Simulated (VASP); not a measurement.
# Zn in VASP: relaxation of the atoms with PBE+D3(BJ)

Aim: the relaxation of the atoms of Zn with PBE+D3(BJ).

Program: VASP 6.6.1. These are calculated values, not measurements. Logs are shortened: lines on timing, memory, paths and dates and some standing lists are left out, and cuts for length are marked.

## 1. The cell of the first run

The cell holds a slab with vacuum, 6 atoms: a = 2.618 Å, b = 4.804 Å, c = 19.290 Å, α = 90.00°, β = 90.00°, γ = 90.00°.

## 2. Relaxation of the atoms, PBE+D3(BJ)

The input, INCAR:

```
PREC     = Accurate       # precision mode
ENCUT    = 520            # plane-wave cutoff, eV
EDIFF    = 1E-6           # SCF threshold, eV
ISMEAR   = 0              # smearing method
SIGMA    = 0.1            # smearing width, eV
LREAL    = F              # projectors in reciprocal space
LASPH    = T              # aspherical terms in the spheres
NELM     = 80             # most SCF steps
ALGO     = Normal         # electronic algorithm
ISIF     = 2              # what is computed and relaxed
LWAVE    = F              # write WAVECAR
LCHARG   = F              # write CHGCAR
LDIPOL   = T            
IDIPOL   = 3            
DIPOL    = 0.5 0.5 0.500
GGA      = PE             # functional
IVDW     = 12             # dispersion correction
IBRION   = 2              # ionic algorithm
NSW      = 70             # ionic steps
EDIFFG   = -0.03          # ionic threshold
KPAR     = 2
```

The input, KPOINTS:

```
regular mesh
0
Gamma
  11 6 1
```

The input, POSCAR:

```
Zn
1.0
    2.6177531997      0.0000000000      0.0000000000
    0.0000000000      4.8035765005      0.0000000000
    0.0000000000      0.0000000000     19.2897618008
Zn
6
Selective dynamics
Direct
    0.0000000000      0.7500000000      0.3628868035  F F F
    0.5000000000      0.2500000000      0.4020620025  F F F
    0.5000000000      0.7500000000      0.4804124005  F F F
    0.0000000000      0.2500000000      0.5195875995  T T T
    0.0000000000      0.7500000000      0.5979379975  T T T
    0.5000000000      0.2500000000      0.6371131965  T T T
```

Potentials or basis: VASP PAW PBE potentials, release 64 (Zn).

Run with:

```
$ cat potpaw_PBE.64/Zn/POTCAR > POTCAR
$ mpirun -np 2 vasp_std > vasp.out
```

OUTCAR:

```text
PREC = Accurate
   ENCUT = 520
   EDIFF = 1E-6
   ISMEAR = 0
   LREAL = F
   LASPH = T
   NELM = 80
   ISIF = 2
   GGA = PE
   IVDW = 12
   IBRION = 2
   NSW = 70
   EDIFFG = -0.03
 IVDW          = 12

 ion  position               nearest neighbor table
   1  0.000  0.750  0.363-   3 2.62   3 2.62   2 2.84   2 2.84   2 2.84   2 2.84
   2  0.500  0.250  0.402-   4 2.62   4 2.62   3 2.84   3 2.84   1 2.84   1 2.84   1 2.84   1 2.84

   3  0.500  0.750  0.480-   5 2.62   5 2.62   1 2.62   1 2.62   2 2.84   2 2.84   4 2.84   4 2.84
                             4 2.84   4 2.84
   4  0.000  0.250  0.520-   2 2.62   2 2.62   6 2.62   6 2.62   5 2.84   5 2.84   3 2.84   3 2.84
                             3 2.84   3 2.84
   5  0.000  0.750  0.598-   3 2.62   3 2.62   4 2.84   4 2.84   6 2.84   6 2.84   6 2.84   6 2.84

   6  0.500  0.250  0.637-   4 2.62   4 2.62   5 2.84   5 2.84   5 2.84   5 2.84

  LATTYP: Found a simple orthorhombic cell.
 ALAT       =     2.6177531997
 B/A-ratio  =     1.8349997628
 C/A-ratio  =     7.3688236932

  Lattice vectors:

 A1 = (   2.6177531997,   0.0000000000,   0.0000000000)
 A2 = (   0.0000000000,   4.8035765005,   0.0000000000)
 A3 = (   0.0000000000,   0.0000000000,  19.2897618008)

Analysis of symmetry for initial positions (statically):
=====================================================================
 Subroutine PRICEL returns:
 Original cell was already a primitive cell.

 Routine SETGRP: Setting up the symmetry group for a
 simple orthorhombic supercell.

 Subroutine GETGRP returns: Found  8 space group operations
 (whereof  2 operations were pure point group operations)
 out of a pool of  8 trial point group operations.

The static configuration has the point symmetry C_1h.
 The point group associated with its full space group is D_2h.

Analysis of symmetry for dynamics (positions and initial velocities):
=====================================================================
 Subroutine PRICEL returns:
 Original cell was already a primitive cell.

 Routine SETGRP: Setting up the symmetry group for a
 simple orthorhombic supercell.

 Subroutine GETGRP returns: Found  8 space group operations
 (whereof  2 operations were pure point group operations)
 out of a pool of  8 trial point group operations.

The dynamic configuration has the point symmetry C_1h.
 The point group associated with its full space group is D_2h.

Analysis of constrained symmetry for selective dynamics:
=====================================================================
 Subroutine PRICEL returns:
 Original cell was already a primitive cell.

 Routine SETGRP: Setting up the symmetry group for a
 simple orthorhombic supercell.

 Subroutine GETGRP returns: Found  4 space group operations
 (whereof  2 operations were pure point group operations)
 out of a pool of  8 trial point group operations.

The constrained configuration has the point symmetry C_1h.
 The point group associated with its full space group is C_2v.

 Subroutine INISYM returns: Found  4 space group operations
 (whereof  2 operations are pure point group operations),
 and found     1 'primitive' translations

----------------------------------------------------------------------------------------

                                     Primitive cell

  volume of cell :     242.5606

  direct lattice vectors                    reciprocal lattice vectors
     2.617753200  0.000000000  0.000000000     0.382006982  0.000000000  0.000000000
     0.000000000  4.803576501  0.000000000     0.000000000  0.208178219  0.000000000
     0.000000000  0.000000000 19.289761801     0.000000000  0.000000000  0.051840972

  length of vectors
     2.617753200  4.803576501 19.289761801     0.382006982  0.208178219  0.051840972

  position of ions in fractional coordinates (direct lattice)
     0.000000000  0.750000000  0.362886803
     0.500000000  0.250000000  0.402062003
     0.500000000  0.750000000  0.480412401
     0.000000000  0.250000000  0.519587599
     0.000000000  0.750000000  0.597937997
     0.500000000  0.250000000  0.637113197

  ion indices of the primitive-cell ions
   primitive index   ion index
                 1           1
                 2           2
                 3           3
                 4           4
                 5           5
                 6           6

----------------------------------------------------------------------------------------

 KPOINTS: regular mesh

Automatic generation of k-mesh.
 Grid dimensions read from file:
 generate k-points for:   11    6    1

 Generating k-lattice:

  Cartesian coordinates                     Fractional coordinates (reciprocal lattice)
     0.034727907  0.000000000  0.000000000     0.090909091  0.000000000  0.000000000
     0.000000000  0.034696370  0.000000000     0.000000000  0.166666667  0.000000000
     0.000000000  0.000000000  0.051840972     0.000000000  0.000000000  1.000000000

  Length of vectors
     0.034727907  0.034696370  0.051840972

  Shift w.r.t. Gamma in fractional coordinates (k-lattice)
     0.000000000  0.000000000  0.000000000

 Subroutine IBZKPT returns following result:
 ===========================================

 Found     24 irreducible k-points:

 Following reciprocal coordinates:
            Coordinates               Weight
  0.000000  0.000000  0.000000      1.000000
  0.090909  0.000000  0.000000      2.000000
  0.181818  0.000000  0.000000      2.000000
  0.272727  0.000000  0.000000      2.000000
  0.363636  0.000000  0.000000      2.000000
  0.454545  0.000000  0.000000      2.000000
[... 16 lines left out ...]
  0.363636  0.500000  0.000000      2.000000
  0.454545  0.500000  0.000000      2.000000
   k-points           NKPTS =     24   k-points in BZ     NKDIM =     24   number of bands    NBANDS=     43
   number of dos      NEDOS =    301   number of ions     NIONS =      6
   total plane-waves  NPLWV = 103680
   dimension x,y,z NGX =    20 NGY =   36 NGZ =  144
   dimension x,y,z NGXF=    40 NGYF=   72 NGZF=  288
   ions per type =               6
   NGX,Y,Z   is equivalent  to a cutoff of  12.70, 12.46, 12.41 a.u.
   NGXF,Y,Z  is equivalent  to a cutoff of  25.40, 24.92, 24.82 a.u.
 SYSTEM =  unknown system
   PREC   = accura    normal or accurate (medium, high low for compatibility)
   ISTART =      0    job   : 0-new  1-cont  2-samecut
   ICHARG =      2    charge: 1-file 2-atom 10-const
   ISPIN  =      1    spin polarized calculation?
   LNONCOLLINEAR =      F non collinear calculations
   LSORBIT =      F    spin-orbit coupling
   LASPH  =      T    aspherical Exc in radial PAW
   ENCUT  =  520.0 eV  38.22 Ry    6.18 a.u.   4.87  8.93 35.87*2*pi/ulx,y,z
   NELM   =     80;   NELMIN=  2; NELMDL= -5     # of ELM steps
   EDIFF  = 0.1E-05   stopping-criterion for ELM
   LREAL  =      F    real-space projection
   EDIFFG = -.3E-01   stopping-criterion for IOM
   NSW    =     70    number of steps for IOM
   IBRION =      2    ionic relax: 0-MD 1-quasi-New 2-CG
   NFREE  =      1    steps in history (QN), initial steepest desc. (CG)
   ISIF   =      2    stress and relaxation
   ISYM   =      2    0-nonsym 1-usesym 2-fastsym
   POTIM  = 0.5000    time-step for ionic-motion
   TEBEG  =    0.0;   TEEND  =   0.0 temperature during run
   PSTRESS=    0.0 pullay stress
   NELECT =      72.0000    total number of electrons
   NUPDOWN=      -1.0000    fix difference up-down
   EMIN   =  10.00;   EMAX   =-10.00  energy-range for DOS
   EFERMI =   0.00;   METHOD = LEGACY
   ISMEAR =     0;   SIGMA  =   0.10  broadening in eV -4-tet -1-fermi 0-gaus
   EFERMI_NEDOS =   21; number of points for ismear=-14 and -15
   IALGO  =     38    algorithm
   IMIX   =      4    mixing-type and parameters
     AMIX     =   0.40;   BMIX     =  1.00
     AMIX_MAG =   1.60;   BMIX_MAG =  1.00
  volume/ion in A,a.u.               =      40.43       272.81
  Fermi-wavevector in a.u.,A,eV,Ry     =   1.092058  2.063690 16.226171  1.192590
  Thomas-Fermi vector in A             =   2.228315
   LORBIT       =      0    0 simple, 1 ext, 2 COOP (PROOUT), +10 PAW based schemes
   GGA     = PE    functional components
   LHFCALC =     F    Hartree Fock is set to
   AEXX    =    0.0000 exact exchange contribution
   IVDW    =    12    specifies the selected vdW correction
   LEPSILON=     F    determine dielectric tensor
   LRPA    =     F    only Hartree local field effects (RPA)
 conjugate gradient relaxation of ions
 non-spin polarized calculation
 Gauss-broadening in eV      SIGMA  =   0.10
  energy-cutoff  :      520.00
  volume of cell :      242.56
 maximum number of plane-waves:      6568
 NGX is ok and might be reduce to    20

--------------------------------------- Ionic step        1  -------------------------------------------

 number of electron      72.0000025 magnetization

 Free energy of the ion-electron system (eV)
  ---------------------------------------------------
  ext. energy  EPLUGINS =         0.00000000
  ---------------------------------------------------
  free energy    TOTEN  =        -5.36456206 eV

  energy without entropy =       -5.34404492  energy(sigma->0) =       -5.35430349

------------------------ aborting loop because EDIFF is reached ----------------------------------------

 Edisp (eV)   -1.74722

 E8    (eV) :    -0.7685

  FORCE on cell =-STRESS in cart. coord.  units (eV):
  Direction    XX          YY          ZZ          XY          YZ          ZX
  --------------------------------------------------------------------------------------
  -------------------------------------------------------------------------------------
  Total      -2.55712    -2.94153     2.92909     0.00000     0.00000     0.00000
  in kB     -16.89046   -19.42961    19.34741     0.00000     0.00000     0.00000
  external pressure =       -5.66 kB  Pullay stress =        0.00 kB
[... 109 lines left out ...]
  FREE ENERGIE OF THE ION-ELECTRON SYSTEM (eV)
  ---------------------------------------------------
  free  energy   TOTEN  =        -7.1846587966 eV

  energy  without entropy=       -7.1672355360  energy(sigma->0) =       -7.17594717

 vacuum level on the upper side and lower side of the slab       (xc-potential included)        -0.026         0.002

[... ionic steps 4 to 9 ...]

--------------------------------------- Ionic step       10  -------------------------------------------

 number of electron      72.0000010 magnetization

------------------------ aborting loop because EDIFF is reached ----------------------------------------

 Edisp (eV)   -1.67731

 E8    (eV) :    -0.7353
[... 73 lines left out ...]
  FREE ENERGIE OF THE ION-ELECTRON SYSTEM (eV)
  ---------------------------------------------------
  free  energy   TOTEN  =        -7.2645381946 eV

  energy  without entropy=       -7.2532995713  energy(sigma->0) =       -7.25891888

 dipolmoment           0.000000      0.000000     -0.000741 electrons x Angstroem

--------------------------------------- Ionic step       12  -------------------------------------------

 number of electron      72.0000044 magnetization

 dipolmoment           0.000000      0.000000      0.000084 electrons x Angstroem

 Free energy of the ion-electron system (eV)
  ---------------------------------------------------
  ext. energy  EPLUGINS =         0.00000000
  ---------------------------------------------------
  free energy    TOTEN  =        -5.59789777 eV

  energy without entropy =       -5.58730948  energy(sigma->0) =       -5.59260363

 E-fermi :  -1.5292     XC(G=0):  -5.2684

 val. band max:       -1.5302199965   @ k =   0.3636   0.1667   0.0000
 cond. band min:      -1.4980329369   @ k =   0.0909   0.5000   0.0000
 fundamental gap:      0.0321870596
 Fermi energy:        -1.5291575601

 k-point     1 :       0.0000    0.0000    0.0000
  band No.  band energies     occupation
      1     -11.2398      2.00000
      2     -10.0364      2.00000
      3      -9.8355      2.00000
      4      -9.7373      2.00000
      5      -9.6571      2.00000
      6      -9.4533      2.00000
[... 1093 lines left out ...]
     42       2.0676      0.00000
     43       3.1477      0.00000

------------------------ aborting loop because EDIFF is reached ----------------------------------------

 vacuum level on the upper side and lower side of the slab       (xc-potential included)        -0.185        -0.139

 Edisp (eV)   -1.66874

 E8    (eV) :    -0.7313

  FORCE on cell =-STRESS in cart. coord.  units (eV):
  Direction    XX          YY          ZZ          XY          YZ          ZX
  --------------------------------------------------------------------------------------
  -------------------------------------------------------------------------------------
  Total      -3.74128    -5.56725     1.66217     0.00000     0.00000     0.00000
  in kB     -24.71216   -36.77319    10.97911     0.00000     0.00000     0.00000
  external pressure =      -16.84 kB  Pullay stress =        0.00 kB
[... 21 lines left out ...]
  FREE ENERGIE OF THE ION-ELECTRON SYSTEM (eV)
  ---------------------------------------------------
  free  energy   TOTEN  =        -7.2666356058 eV

  energy  without entropy=       -7.2560473137  energy(sigma->0) =       -7.26134146

 reached required accuracy - stopping structural energy minimisation

 vacuum level on the upper side and lower side of the slab         2.557         2.588
```

It took 13 min on 2 MPI ranks of Intel Xeon Platinum 8488C (Sapphire Rapids), shared host; peak memory 0.41 GiB.

Results:

```
Free energy                : -7.2666 eV
Energy gained by relaxing  : 25.8 meV/atom
Ionic steps                : 12
Band gap on the k mesh     : zero (bands 36 and 37 overlap by 2.39 eV)
Dispersion energy per atom : -0.278 eV
```

Step by step:
```
step  energy change (eV)  largest force on free atoms (eV/Å)  pressure (GPa)
   1              0.0000                              0.6702           -0.57
   2             -0.0246                              0.5892           -0.65
   3             -0.0729                              0.3776           -0.79
   4             -0.0708                              0.8102           -1.09
   5             -0.0869                              0.4614           -0.95
   6             -0.1120                              0.2902           -1.12
   7             -0.1366                              0.1356           -1.28
   8             -0.1372                              0.1733           -1.28
   9             -0.1456                              0.1066           -1.39
  10             -0.1527                              0.1135           -1.61
  11             -0.1528                              0.1263           -1.64
  12             -0.1549                              0.0195           -1.68
```

Final structure:
```
Zn
1.0
     2.61775    0.00000    0.00000
     0.00000    4.80358    0.00000
     0.00000    0.00000   19.28976
Zn
6
Direct
  0.00000 0.75000 0.36289
  0.50000 0.25000 0.40206
  0.50000 0.75000 0.48041
  0.00000 0.25000 0.52123
  0.00000 0.75000 0.63346
  0.50000 0.25000 0.64155
```

Levels at points of the mesh, in eV from the Fermi level:
```tsv
k point	band 34	band 35	band 36	band 37	band 38	band 39
(0.00, 0.00, 0.00)	-2.53	-2.07	-1.87	-0.92	-0.47	1.11
(0.00, 0.50, 0.00)	-5.71	-3.35	-3.18	-0.23	-0.19	2.85
```

The gap in the log of VASP goes by the Fermi energy; the results here count the filled bands.